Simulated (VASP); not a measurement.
Wanted: the native input for a VASP 6.6.1 run.

```
Task                   : single point
Functional             : LDA
Potentials or basis    : VASP PAW LDA potentials, release 64 (Li_sv)
Cutoff                 : 750 eV
k mesh                 : 6 × 6 × 6
Occupations            : fermi-dirac, width 0.1 eV
Spin                   : no spin polarisation
Dipole correction      : no
Further INCAR settings : ALGO = Normal; EDIFF = 1e-06; NBANDS = 8
```

The structure of Li lies in POSCAR:

```
Li
1.0
    3.9958370000      0.0000000000      0.0000000000
    0.0000000000      3.9958370000      0.0000000000
    0.0000000000      0.0000000000      3.9958370000
Li
1
Direct
    0.0000000000      0.0000000000      0.0000000000
```

This isn't the form of Li at room conditions, which is bcc.

One way to write it, as run:

INCAR

```
SYSTEM = Li
PREC = Accurate
ENCUT = 750
EDIFF = 1E-6
ISMEAR = -1
SIGMA = 0.1
LREAL = .False.
LASPH = .True.
NELM = 120
ALGO = Normal
ISIF = 2
LWAVE = .False.
LCHARG = .False.
NBANDS = 8
GGA_COMPAT = .False.
```

KPOINTS

```
Automatic mesh
0
Gamma
  6 6 6
  0 0 0
```

Potentials or basis: VASP PAW LDA potentials, release 64 (Li_sv).

The run is started by

```bash
$ cat potpaw_LDA.64/Li_sv/POTCAR > POTCAR
$ mpirun -np 1 vasp_std > vasp.out
```

It gave:

The pressure is -2.1 GPa and the band gap on the k mesh is zero (an odd number of electrons rules out a gap without spin polarisation).

Run time: 5.3 s on 1 thread of Intel(R) Xeon(R) 6975P-C (Granite Rapids), with other jobs on the host, peak memory 0.16 GiB.
